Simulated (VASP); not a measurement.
Set up this calculation in VASP 6.6.1, as the native input.

```yaml
Task: single point
Functional: PBE
Potentials_or_basis: VASP PAW PBE potentials, release 64 (Ni)
Cutoff: 600 eV
k_mesh: 16 × 16 × 16
Occupations: fermi-dirac, width 0.1 eV
Spin: collinear spin, ferromagnetic start
Starting_moments: "[1.3] μB"
Fixed_moment: 1.2 μB
Dipole_correction: no
Further_INCAR_settings: ALGO = Normal; EDIFF = 1e-06; NBANDS = 15
```

The structure of Ni lies in POSCAR:

```
Ni
1.0
    0.0000000000      1.7619350000      1.7619350000
    1.7619350000      0.0000000000      1.7619350000
    1.7619350000      1.7619350000      0.0000000000
Ni
1
Direct
    0.0000000000      0.0000000000      0.0000000000
```

The input as run:

INCAR

```
PREC     = Accurate       # precision mode
ENCUT    = 600            # plane-wave cutoff, eV
EDIFF    = 1E-6           # SCF threshold, eV
ISMEAR   = -1             # smearing method
SIGMA    = 0.1            # smearing width, eV
LREAL    = F              # projectors in reciprocal space
LASPH    = T              # aspherical terms in the spheres
NELM     = 200            # most SCF steps
ALGO     = Normal         # electronic algorithm
ISIF     = 2              # what is computed and relaxed
LWAVE    = F              # write WAVECAR
LCHARG   = T              # write CHGCAR
ISPIN    = 2              # spin polarisation
MAGMOM   = 1.3            # initial moments
LORBIT   = 11             # projections on sites
NUPDOWN  = 1.2            # fixed moment
LMAXMIX  = 4              # l up to which the mixer works
GGA      = PE             # functional
LELF     = T              # ELF
LVHAR    = T            
NBANDS   = 15             # bands
GGA_COMPAT= F
```

KPOINTS

```
Automatic mesh
0
Gamma
  16 16 16
```

Potentials or basis: VASP PAW PBE potentials, release 64 (Ni).

Command:

```bash
$ cat potpaw_PBE.64/Ni/POTCAR > POTCAR
$ mpirun -np 1 vasp_std > vasp.out
```

Results of the run:

* Pressure: 5.4 GPa
* Net moment: 1.20 μB per cell
* Site moments: Ni +1.17 μB
* Valence electrons inside the program's atomic spheres: Ni 9.28

Caveat: the cell stands under pressure; the total moment is fixed, so each spin has its own Fermi level and the state may be an excited one.

It took 67 s on 1 thread of Intel Xeon 8481C, on a shared host, peak memory 0.17 GiB.
